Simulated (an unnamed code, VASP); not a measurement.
# MgO: VASP beside the unnamed code

File INCAR:

```
PREC = Accurate
ENCUT = 520
EDIFF = 1E-6
ISMEAR = 0
SIGMA = 0.05
LREAL = F
LASPH = T
NELM = 100
ALGO = Normal
ISIF = 2
LWAVE = F
LCHARG = F
GGA = PE
NBANDS = 26
```

Contents of KPOINTS:

```
regular mesh
0
Gamma
  8 8 8
```

File POSCAR:

```
MgO
1.0
    3.5213164963      0.0000000000      0.0000000000
    1.7606582482     -3.0495495405     -4.2393824239
    1.7606582481      3.0495495406     -4.2393824239
Mg O
4 4
Direct
    0.8635741276      0.4697592064      0.8030925383
    0.3864258724      0.9469074602      0.2802407951
    0.1249999996      0.5624894146      0.1875105862
    0.6250000004      0.0208439188      0.7291560804
    0.6250000000      0.6978422467      0.0521577532
    0.1250000000      0.2188244199      0.5311755802
    0.3762366808      0.2904299856      0.9570966529
    0.8737633192      0.7929033478      0.4595700137
```

Input for the unnamed code:

```yaml
crystal:
  lattice:
    - [3.5213164963, 0.0, 0.0]
    - [1.7606582482, -3.0495495405, -4.2393824239]
    - [1.7606582481, 3.0495495406, -4.2393824239]
  atoms:
    - { symbol: Mg, position: [0.8635741276, 0.4697592064, 0.8030925383] }
    - { symbol: Mg, position: [0.3864258724, 0.9469074602, 0.2802407951] }
    - { symbol: Mg, position: [0.1249999996, 0.5624894146, 0.1875105862] }
    - { symbol: Mg, position: [0.6250000004, 0.0208439188, 0.7291560804] }
    - { symbol: O, position: [0.625, 0.6978422467, 0.0521577532] }
    - { symbol: O, position: [0.125, 0.2188244199, 0.5311755802] }
    - { symbol: O, position: [0.3762366808, 0.2904299856, 0.9570966529] }
    - { symbol: O, position: [0.8737633192, 0.7929033478, 0.4595700137] }
basis:
  ecutwfc: 520.0
kpoints:
  mp_grid: { grid: [8, 8, 8] }
hamiltonian:
  xc: pbe
  pseudopotentials: { kind: paw, paw: { folder: soft_1 } }
scf:
  occupations: { method: gaussian, width: 0.05 }
output:
  forces: true
  stress: true
  eigenvalues: true
```

Change from the starting cell: mode 12 frozen in at +0.000 Å and mode 21 at -0.127 Å (largest displacements).

Alike in both runs: task single point; functional PBE; k mesh 8 × 8 × 8; occupations gaussian, width 0.05 eV; no spin polarisation.

|  | VASP | unnamed code |
| --- | --- | --- |
| version | VASP 6.6.1 | unnamed code |
| potentials or method | VASP PAW PBE potentials, release 64 (Mg, O) | scalar-relativistic, plane waves, PAW |
| plane-wave cutoff (eV) | 520 | 520 |
| valence electrons in the cell | 32 | 64 |

VASP gave:

* gap on the k mesh at the Fermi level (eV): 2.61
* least direct gap on the mesh (eV): 2.61
* pressure (GPa): 0.6
* traceless stress, the component that is largest in VASP (GPa): -1.47
* rms of the force components (eV/Å): 1.020

Problem. Estimate the unnamed code's values.

Solution. gap on the k mesh at the Fermi level (eV): 2.64; least direct gap on the mesh (eV): 2.64; pressure (GPa): 1.1; traceless stress, the component that is largest in VASP (GPa): -1.50; rms of the force components (eV/Å): 1.008.

Atom by atom the forces differ by 0.012 eV/Å (rms over components). The functional is the same, so the differences come from potentials, cutoffs and numerics. VASP's potentials hold 32 valence electrons a cell and the unnamed code's 64, so a difference there can come from the potentials and not from the codes.

How long it took:

|  | VASP | unnamed code |
| --- | --- | --- |
| wall time | not given | 44 s |
| run on | 1 core | 2 threads |
| processor | Intel Xeon 6975P-C (Granite Rapids) | Arm Neoverse N1 |
| launch command | `mpirun -np 1 vasp_std > vasp.out` | `dft run input.yaml --threads 2 --pin off --max-ram 4096MiB --backend cpu --events-out ev --progress --plain --runs-dir out` |

Each run was timed once on a shared host, so it is rough. A time includes anything else that the run computed. The unnamed code was a development build. These times show the scale of the cost.
